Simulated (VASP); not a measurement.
Input of a VASP 6.6.1 run:

INCAR

```
SYSTEM = Hf5Te
  PREC = Accurate
  ENCUT = 600
  EDIFF = 1E-6
  ISMEAR = 0
  SIGMA = 0.1
  LREAL = .FALSE.
  LASPH = .TRUE.
  NELM = 80
  ALGO = Fast
  ISIF = 3
  LWAVE = .FALSE.
  LCHARG = .FALSE.
  GGA = PE
  IBRION = 2
  NSW = 90
  EDIFFG = -0.04
```

Contents of KPOINTS:

```
Automatic mesh
0
G
  4 4 6
  0 0 0
```

The input POSCAR:

```
Hf5Te
1.0
    6.8038884960      0.0000000000      0.0000000000
    0.0000000000      6.8038884960      0.0000000000
    0.0000000000      0.0000000000      3.3976696305
Hf Te
5 1
Direct
    0.7454927361      0.7454927361      0.5000000000
    0.2545072639      0.2545072639      0.5000000000
    0.2545072639      0.7454927361      0.5000000000
    0.7454927361      0.2545072639      0.5000000000
    0.5000000000      0.5000000000      0.0000000000
    0.0000000000      0.0000000000      0.0000000000
```

Potentials or basis: VASP PAW PBE potentials, release 64 (Hf_pv, Te).

Launch:

```bash
$ cat potpaw_PBE.64/Hf_pv/POTCAR potpaw_PBE.64/Te/POTCAR > POTCAR
$ mpirun -np 1 vasp_std > vasp.out
```

Q: Estimate the relaxed volume.

A: 26.01 Å³/atom.

Q: Predict the space group after relaxing (to 0.1 Å).

A: P4/mmm (No. 123).

Q: Predict the band gap on the k mesh.

A: Zero (bands 28 and 29 overlap by 0.89 eV).

Stress tensor (GPa, compression positive):
```
0.10 0.00 0.00
0.00 0.10 0.00
0.00 0.00 0.01
```

Caveat: spin-orbit coupling is left out, which moves the levels of the heavy elements.

Time and hardware: the PBE cell relaxation behind this (6 atoms in its input) took 8.2 min of wall time on one MPI rank of Intel Xeon Platinum 8259CL (Skylake/Cascade Lake). The host was shared with other jobs, which can slow a run.
